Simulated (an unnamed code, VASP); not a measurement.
# Si4O7 in VASP and in the unnamed code

INCAR

```
PREC = Accurate
ENCUT = 520
EDIFF = 1E-7
ISMEAR = 0
SIGMA = 0.05
LREAL = F
LASPH = T
NELM = 80
ALGO = Normal
ISIF = 2
LWAVE = F
LCHARG = F
GGA = PE
NBANDS = 40
```

The input KPOINTS:

```
Automatic mesh
0
Gamma
  4 4 4
```

File POSCAR:

```
Si4O7
1.0
    5.0799801732      0.0000000000      0.0000000000
    0.0000000000      5.0799801732      0.0000000000
    0.0000000000      0.0000000000      7.0914769300
Si O
4 7
Direct
    0.2944292339      0.2944292339      0.0000000000
    0.2055707661      0.7944292339      0.2500000000
    0.7055707661      0.7055707661      0.5000000000
    0.7944292339      0.2055707661      0.7500000000
    0.4053663613      0.7409644515      0.4248320116
    0.7590355485      0.9053663613      0.6748320116
    0.5946336387      0.2590355485      0.9248320116
    0.7409644515      0.4053663613      0.5751679884
    1.0069297607      0.9186677982      0.2796712072
    0.2590355485      0.5946336387      0.0751679884
    0.0946336387      0.2409644515      0.8251679884
```

Input for the unnamed code:

```yaml
crystal:
  lattice:
    - [5.0799801732, 0.0, 0.0]
    - [0.0, 5.0799801732, 0.0]
    - [0.0, 0.0, 7.09147693]
  atoms:
    - { symbol: Si, position: [0.2944292339, 0.2944292339, 0.0] }
    - { symbol: Si, position: [0.2055707661, 0.7944292339, 0.25] }
    - { symbol: Si, position: [0.7055707661, 0.7055707661, 0.5] }
    - { symbol: Si, position: [0.7944292339, 0.2055707661, 0.75] }
    - { symbol: O, position: [0.4053663613, 0.7409644515, 0.4248320116] }
    - { symbol: O, position: [0.7590355485, 0.9053663613, 0.6748320116] }
    - { symbol: O, position: [0.5946336387, 0.2590355485, 0.9248320116] }
    - { symbol: O, position: [0.7409644515, 0.4053663613, 0.5751679884] }
    - { symbol: O, position: [1.0069297607, 0.9186677982, 0.2796712072] }
    - { symbol: O, position: [0.2590355485, 0.5946336387, 0.0751679884] }
    - { symbol: O, position: [0.0946336387, 0.2409644515, 0.8251679884] }
basis:
  ecutwfc: 420
kpoints:
  mp_grid: { grid: [4, 4, 4] }
hamiltonian:
  xc: pbe
  pseudopotentials: { kind: paw, paw: { folder: soft_1 } }
scf:
  occupations: { method: gaussian, width: 0.05 }
output:
  forces: true
  stress: true
  eigenvalues: true
  write_density: true
  write_potential: true
  elf: true
  volumetric_format: npy
```

Change from the starting cell: O vacancy; atom 9 moved 0.375 of the way to it and +0.225 Å across, host rigid.

Alike in both runs: task single point; functional PBE; k mesh 4 × 4 × 4; occupations gaussian, width 0.05 eV; no spin polarisation.

```csv
,VASP,unnamed code
version,VASP 6.6.1,unnamed code
potentials or method,"VASP PAW PBE potentials, release 64 (Si, O)","scalar-relativistic, plane waves, PAW"
plane-wave cutoff (eV),520,420
valence electrons in the cell,58,58
```

The unnamed code gave:

- gap on the k mesh at the Fermi level (eV): 0.47
- least direct gap on the mesh (eV): 0.77
- pressure (GPa): 15.9
- traceless stress, the component that is largest in VASP (GPa): -22.04
- rms of the force components (eV/Å): 11.016

Question: Estimate VASP's values.

Answer: gap on the k mesh at the Fermi level (eV): 0.48; least direct gap on the mesh (eV): 0.77; pressure (GPa): 15.2; traceless stress, the component that is largest in VASP (GPa): -21.11; rms of the force components (eV/Å): 10.490.

Atom by atom the forces differ by 0.530 eV/Å (rms over components).

Cost of the runs:

|  | VASP | unnamed code |
| --- | --- | --- |
| wall time | not given | 7.1 s |
| run on | 1 core | 4 threads |
| processor | AMD EPYC 9R14 (Zen 4) | Intel Xeon Platinum 8488C (Sapphire Rapids) |
| launch command | `mpirun -np 1 vasp_std > vasp.out` | `dft run input.yaml --threads 4 --pin off --max-ram 8192MiB --backend cpu --events-out ev --progress --plain --runs-dir out` |

Each time is that of a single run on a host shared with other jobs, which can slow it. A time includes anything else that the run computed. The unnamed code was a development build. These times show the scale of the cost.
